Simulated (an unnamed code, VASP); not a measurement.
# Li2Bi: VASP beside the unnamed code

```xyz
3
Lattice="3.4608 0.0000 0.0000 -1.7304 2.9972 0.0000 0.0000 0.0000 7.4407" Properties=species:S:1:pos:R:3 pbc="T T T"
Li    0.0000    1.9981    2.5477
Li    1.7304    0.9991    4.8930
Bi    0.0000    0.0000    0.0000
```

Alike in both runs: task relaxation of cell and atoms; functional PBE; k mesh 6 × 6 × 4; occupations gaussian, width 0.1 eV; no spin polarisation.

|  | VASP | unnamed code |
| --- | --- | --- |
| version | VASP 6.6.1 | unnamed code |
| potentials or method | VASP PAW PBE potentials, release 64 (Li_sv, Bi_d) | scalar-relativistic, plane waves, PAW |
| plane-wave cutoff (eV) | 600 | 420 |
| valence electrons in the cell | 21 | 21 |

VASP gave:

```
gap on the k mesh at the Fermi level, each at its own relaxed structure (eV)  : none
relaxed volume (Å³/atom)                                                      : 24.91
relaxed length of the cell vector where the two differ most in proportion (Å) : 6.864
```

Question: Which values does the unnamed code return?

Answer: gap on the k mesh at the Fermi level, each at its own relaxed structure (eV): none; relaxed volume (Å³/atom): 25.07; relaxed length of the cell vector where the two differ most in proportion (Å): 6.907.

A gap of «none» marks a metal or a gap that the smearing closes.

Spin-orbit coupling is off throughout. Noted on VASP's run: the cutoff is under 1.25 times that of the potentials, so the pressure is a little rough.

How long it took:

- unnamed code: 7.6 s of wall time on 1 thread of an AMD EPYC 9R45 (Zen 5), started by `dft run input.yaml --threads 1 --pin off --max-ram 2048MiB --backend cpu --events-out ev --progress --plain --runs-dir out`.

Each run was timed once on a host shared with other jobs, which can slow it. The unnamed code's time covers its whole relaxation, of 9 steps. The unnamed code was a development build. These times show the scale of the cost.
